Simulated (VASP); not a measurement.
## TiO2: single point with PBE+D3(BJ)

The system is TiO2, a slab with vacuum.

```
CELL_PARAMETERS angstrom
3.02600 0.00000 0.00000
-1.51300 2.62059 0.00000
0.00000 0.00000 32.00000
ATOMIC_POSITIONS crystal
Ti 0.00000 0.00000 0.50000
O 0.33333 0.66667 0.53028
O 0.66667 0.33333 0.46972
```

```yaml
Program: VASP 6.6.1
Task: single point
Functional: PBE
Dispersion: D3(BJ)
Potentials_or_basis: VASP PAW PBE potentials, release 64 (Ti_sv, O)
Cutoff: 520 eV
k_mesh: 9 × 9 × 1
Occupations: gaussian, width 0.02 eV
Spin: no spin polarisation
```

The largest force is 0.322 eV/Å and the band gap on the k mesh is 2.62 eV (least direct gap 2.78 eV). The dispersion energy per atom is -0.130 eV. The ionisation potential of the upper face is 8.32 eV.

Forces in eV/Å, atoms in the order of the input:
```
Ti   0.000  0.000  0.000
O    0.000  0.000 -0.322
O    0.000  0.000  0.322
```

Levels at points of the mesh, in eV from the valence-band top:
```tsv
k point	band 8	band 9	band 10	band 11	band 12	band 13	band 14	band 15	band 16	band 17
(0.00, 0.00, 0.00)	-3.50	-3.47	-0.56	-0.17	-0.17	2.62	2.62	4.25	6.65	6.65
```

Wall time 82 s on 1 thread of Intel Xeon 8481C, with other jobs on the host, peak memory 0.39 GiB.
